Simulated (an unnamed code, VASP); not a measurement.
## Y in VASP and in the unnamed code

```xyz
1
Lattice="-1.7905 1.7905 2.7239 1.7905 -1.7905 2.7239 1.7905 1.7905 -2.7239" Properties=species:S:1:pos:R:3 pbc="T T T"
Y     0.0000    0.0000    0.0000
```

Alike in both runs: task single point; functional PBE; k mesh 8 × 8 × 8; occupations gaussian, width 0.1 eV; no spin polarisation.

```csv
,VASP,unnamed code
version,VASP 6.6.1,unnamed code
potentials or method,"VASP PAW PBE potentials, release 64 (Y_sv)","scalar-relativistic, plane waves, PAW"
plane-wave cutoff (eV),500,420
valence electrons in the cell,11,11
```

|  | VASP | unnamed code | unnamed code less VASP |
| --- | --- | --- | --- |
| gap on the k mesh at the Fermi level (eV) | none | none | - |
| pressure (GPa) | -2.7 | -2.7 | +0.07 |
| traceless stress, the component that is largest in VASP (GPa) | -1.58 | -1.57 | +0.015 |

A gap of «none» marks a metal or a gap that the smearing closes.
